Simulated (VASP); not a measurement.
# Fe (P6/mmm) in VASP: notebook

Fe is run at these levels: RPBE; tasks: single point.

Program: VASP 6.6.1. These are calculated values, not measurements. Logs are shortened: lines on timing, memory, paths and dates and some standing lists are left out, and cuts for length are marked.

### 1 The cell of the first run

Symmetry: P6/mmm, No. 191, hexagonal system. Conventional cell: a = 3.938 Å, b = 3.938 Å, c = 2.475 Å, α = 90.00°, β = 90.00°, γ = 120.00°. Fe (site symmetry 6/mmm) has 14 Fe at 2.48 to 2.59 Å within 3.3 Å. Fe (site symmetry -6m2) has 11 Fe at 2.27 to 2.59 Å within 3.0 Å.

### 2 Single point, RPBE (volume scaled by 1.04)

File INCAR:

```
PREC = Accurate
ENCUT = 520
EDIFF = 1E-6
ISMEAR = -1
SIGMA = 0.1
LREAL = False
LASPH = True
NELM = 60
ALGO = Normal
ISIF = 2
LWAVE = False
LCHARG = False
GGA = RP
NBANDS = 19
```

File KPOINTS:

```
Automatic mesh
0
Gamma
  11 11 14
```

File POSCAR:

```
Fe
1.0
    3.9376644861      0.0000000000      0.0000000000
   -1.9688322431      3.4101174766      0.0000000000
    0.0000000000      0.0000000000      2.4750977817
Fe
3
Direct
    0.0000000000      0.0000000000      0.0000000000
    0.3333333333      0.6666666667      0.5000000000
    0.6666666667      0.3333333333      0.5000000000
```

Potentials or basis: VASP PAW PBE potentials, release 64 (Fe).

Command:

```console
> cat potpaw_PBE.64/Fe/POTCAR > POTCAR
> mpirun -np 1 vasp_std > vasp.out
```

OUTCAR:

```text
PREC = Accurate
   ENCUT = 520
   EDIFF = 1E-6
   ISMEAR = -1
   LREAL = False
   LASPH = True
   NELM = 60
   ISIF = 2
   GGA = RP

 ion  position               nearest neighbor table
   1  0.000  0.000  0.000-   2 2.59   3 2.59   2 2.59   3 2.59   3 2.59   3 2.59   2 2.59   2 2.59
                             3 2.59   3 2.59   2 2.59   2 2.59
   2  0.333  0.667  0.500-   3 2.27   3 2.27   3 2.27   1 2.59   1 2.59   1 2.59   1 2.59   1 2.59
                             1 2.59
   3  0.667  0.333  0.500-   2 2.27   2 2.27   2 2.27   1 2.59   1 2.59   1 2.59   1 2.59   1 2.59
                             1 2.59

  LATTYP: Found a hexagonal cell.
 ALAT       =     3.9376644861
 C/A-ratio  =     0.6285700040

  Lattice vectors:

 A1 = (   3.9376644861,   0.0000000000,   0.0000000000)
 A2 = (  -1.9688322431,   3.4101174766,   0.0000000000)
 A3 = (   0.0000000000,   0.0000000000,   2.4750977817)

Analysis of symmetry for initial positions (statically):
=====================================================================
 Subroutine PRICEL returns:
 Original cell was already a primitive cell.

 Routine SETGRP: Setting up the symmetry group for a
 hexagonal supercell.

 Subroutine GETGRP returns: Found 24 space group operations
 (whereof 24 operations were pure point group operations)
 out of a pool of 24 trial point group operations.

The static configuration has the point symmetry D_6h.

Analysis of symmetry for dynamics (positions and initial velocities):
=====================================================================
 Subroutine PRICEL returns:
 Original cell was already a primitive cell.

 Routine SETGRP: Setting up the symmetry group for a
 hexagonal supercell.

 Subroutine GETGRP returns: Found 24 space group operations
 (whereof 24 operations were pure point group operations)
 out of a pool of 24 trial point group operations.

The dynamic configuration has the point symmetry D_6h.

 Subroutine INISYM returns: Found 24 space group operations
 (whereof 24 operations are pure point group operations),
 and found     1 'primitive' translations

----------------------------------------------------------------------------------------

                                     Primitive cell

  volume of cell :      33.2354

  direct lattice vectors                    reciprocal lattice vectors
     3.937664486  0.000000000  0.000000000     0.253957645  0.146622515  0.000000000
[... 82 lines left out ...]
   ISPIN  =      1    spin polarized calculation?
   LNONCOLLINEAR =      F non collinear calculations
   LSORBIT =      F    spin-orbit coupling
   LASPH  =      T    aspherical Exc in radial PAW
   ENCUT  =  520.0 eV  38.22 Ry    6.18 a.u.   7.32  7.32  4.60*2*pi/ulx,y,z
   NELM   =     60;   NELMIN=  2; NELMDL= -5     # of ELM steps
   EDIFF  = 0.1E-05   stopping-criterion for ELM
   LREAL  =      F    real-space projection
   EDIFFG = 0.1E-04   stopping-criterion for IOM
   NSW    =      0    number of steps for IOM
   IBRION =     -1    ionic relax: 0-MD 1-quasi-New 2-CG
   NFREE  =      0    steps in history (QN), initial steepest desc. (CG)
   ISIF   =      2    stress and relaxation
   ISYM   =      2    0-nonsym 1-usesym 2-fastsym
   POTIM  = 0.5000    time-step for ionic-motion
   TEBEG  =    0.0;   TEEND  =   0.0 temperature during run
   PSTRESS=    0.0 pullay stress
   NELECT =      24.0000    total number of electrons
   NUPDOWN=      -1.0000    fix difference up-down
   EMIN   =  10.00;   EMAX   =-10.00  energy-range for DOS
   EFERMI =   0.00;   METHOD = LEGACY
   ISMEAR =    -1;   SIGMA  =   0.10  broadening in eV -4-tet -1-fermi 0-gaus
   EFERMI_NEDOS =   21; number of points for ismear=-14 and -15
   IALGO  =     38    algorithm
   IMIX   =      4    mixing-type and parameters
     AMIX     =   0.40;   BMIX     =  1.00
     AMIX_MAG =   1.60;   BMIX_MAG =  1.00
  volume/ion in A,a.u.               =      11.08        74.76
  Fermi-wavevector in a.u.,A,eV,Ry     =   1.468741  2.775517 29.350475  2.157199
  Thomas-Fermi vector in A             =   2.584202
   LORBIT       =      0    0 simple, 1 ext, 2 COOP (PROOUT), +10 PAW based schemes
   GGA     = RP    functional components
   LHFCALC =     F    Hartree Fock is set to
   AEXX    =    0.0000 exact exchange contribution
   IVDW    =     0    specifies the selected vdW correction
   LEPSILON=     F    determine dielectric tensor
   LRPA    =     F    only Hartree local field effects (RPA)
 non-spin polarized calculation
  energy-cutoff  :      520.00
  volume of cell :       33.24
 maximum number of plane-waves:       923
 NGX is ok and might be reduce to    30
   NGX = 15   NGY = 15   NGZ =  9

 number of electron      23.9999974 magnetization

 Free energy of the ion-electron system (eV)
  ---------------------------------------------------
  ext. energy  EPLUGINS =         0.00000000
  ---------------------------------------------------
  free energy    TOTEN  =       -22.31694013 eV

  energy without entropy =      -22.12027868  energy(sigma->0) =      -22.21860940

 E-fermi :   6.2344     XC(G=0): -13.2098

 val. band max:        6.2282727876   @ k =   0.1818   0.0909   0.5000
 cond. band min:       6.2417804370   @ k =   0.1818   0.0909   0.0714
 fundamental gap:      0.0135076494
 Fermi energy:         6.2344413440

 k-point     1 :       0.0000    0.0000    0.0000
  band No.  band energies     occupation
      1      -2.2907      2.00000
      2       2.2399      2.00000
      3       3.6198      2.00000
      4       3.6198      2.00000
      5       3.6629      2.00000
      6       3.6629      2.00000
[... 505 lines left out ...]
      6       4.1568      2.00000
[... 11 lines left out ...]
     18      10.0974      0.00000
     19      15.2486      0.00000

 [... further k-points ...]
[... 5 lines left out ...]
  --------------------------------------------------------------------------------------
  -------------------------------------------------------------------------------------
  Total       -1.9902230     -1.9902230     -1.8599566      0.0000000      0.0000000      0.0000000
  in kB      -95.9426931    -95.9426931    -89.6629399      0.0000000      0.0000000      0.0000000
  external PRESSURE =     -93.8494420 kB  Pullay stress =       0.0000000 kB

 VOLUME and BASIS-vectors are now :
 -----------------------------------------------------------------------------
  energy-cutoff  :      520.00
  volume of cell :       33.24
      direct lattice vectors                 reciprocal lattice vectors
     3.937664486  0.000000000  0.000000000     0.253957645  0.146622515  0.000000000
    -1.968832243  3.410117477  0.000000000     0.000000000  0.293245029  0.000000000
     0.000000000  0.000000000  2.475097782     0.000000000  0.000000000  0.404024442

 POSITION                                       TOTAL-FORCE (eV/Angst)
 -----------------------------------------------------------------------------------
      0.00000      0.00000      0.00000         0.000000      0.000000      0.000000
     -0.00000      2.27341      1.23755         0.000000      0.000000      0.000000
      1.96883      1.13671      1.23755        -0.000000      0.000000      0.000000
 -----------------------------------------------------------------------------------
    total drift:                               -0.000000      0.000000      0.000000

  FREE ENERGIE OF THE ION-ELECTRON SYSTEM (eV)
  ---------------------------------------------------
  free  energy   TOTEN  =       -22.3169401331 eV

  energy  without entropy=      -22.1202786765  energy(sigma->0) =      -22.21860940
```

stdout:

```text
POSCAR found type information on POSCAR Fe
 POSCAR found :  1 types and       3 ions
 scaLAPACK will be used
 -----------------------------------------------------------------------------
|                                                                             |
|                                                                             |
|     You enforced a specific xc type in the INCAR file but a different       |
|     I HOPE YOU KNOW WHAT YOU ARE DOING!                                     |
|                                                                             |
 -----------------------------------------------------------------------------

 LDA part: xc-table for (Slater+PW92), standard interpolation
 POSCAR, INCAR and KPOINTS ok, starting setup
 FFT: planning ... GRIDC
 FFT: planning ... GRID_SOFT
 FFT: planning ... GRID
 WAVECAR not read
 entering main loop
```

Wall time 1.9 min (1 thread of AMD EPYC 7R43 (Zen 3), shared host); peak memory 0.15 GiB.

Results:

```
Free energy            : -22.3169 eV
Pressure               : -9.4 GPa
Band gap on the k mesh : zero (band 12 reaches 6.88 eV, above the bottom of band 13 at 5.54 eV)
```

Stress tensor (GPa, compression positive):
```
-9.59  0.00  0.00
 0.00 -9.59  0.00
 0.00  0.00 -8.97
```

Levels at points of the mesh, in eV from the Fermi level:
```csv
k point,band 8,band 9,band 10,band 11,band 12,band 13,band 14,band 15,band 16,band 17
"(0.00, 0.00, 0.00)",-1.61,-1.20,-1.20,-0.77,-0.77,-0.69,-0.69,0.86,0.86,7.46
"(0.00, 0.00, 0.50)",-1.40,-1.16,-1.16,0.38,0.38,0.69,0.69,1.26,2.03,2.76
```

Caveat: the PAW data sets were made with another functional, which shifts forces and pressure a little; the run has no spin polarisation. Spin polarisation is off, so any magnetic state and its effect on volume and gap are missing.

### 3 Single point, RPBE (volume scaled by 1.08)

Edit INCAR of step 2 so:

```diff
@@ -7,3 +7,3 @@
 LASPH = True
-NELM = 60
+NELM = 100
 ALGO = Normal
```

KPOINTS is that of step 2.

File POSCAR:

```
Fe
1.0
    3.9875136323      0.0000000000      0.0000000000
   -1.9937568161      3.4532881035      0.0000000000
    0.0000000000      0.0000000000      2.5064314597
Fe
3
Direct
    0.0000000000      0.0000000000      0.0000000000
    0.3333333333      0.6666666667      0.5000000000
    0.6666666667      0.3333333333      0.5000000000
```

Potentials or basis: VASP PAW PBE potentials, release 64 (Fe).

Command:

```console
> cat potpaw_PBE.64/Fe/POTCAR > POTCAR
> mpirun -np 1 vasp_std > vasp.out
```

Run time: 1.9 min. Hardware: 1 thread of AMD EPYC 7R43 (Zen 3), shared host; peak memory 0.15 GiB.

Results (log left out):

| Property | Result |
| --- | --- |
| Free energy | -22.2110 eV |
| Pressure | -16.5 GPa |
| Band gap on the k mesh | zero (band 12 reaches 6.46 eV, above the bottom of band 13 at 5.19 eV) |

Stress tensor (GPa, compression positive):
```
-16.94   0.00   0.00
  0.00 -16.94   0.00
  0.00   0.00 -15.61
```

Levels at points of the mesh, in eV from the Fermi level:
| k point | band 10 | band 11 | band 12 | band 13 | band 14 | band 15 |
| --- | --- | --- | --- | --- | --- | --- |
| (0.00, 0.00, 0.00) | -1.13 | -0.73 | -0.73 | -0.65 | -0.65 | 0.82 |
| (0.00, 0.00, 0.50) | -1.09 | 0.36 | 0.36 | 0.66 | 0.66 | 1.19 |

Caveat: the PAW data sets were made with another functional, which shifts forces and pressure a little; the run has no spin polarisation. Spin polarisation is off, so any magnetic state and its effect on volume and gap are missing.
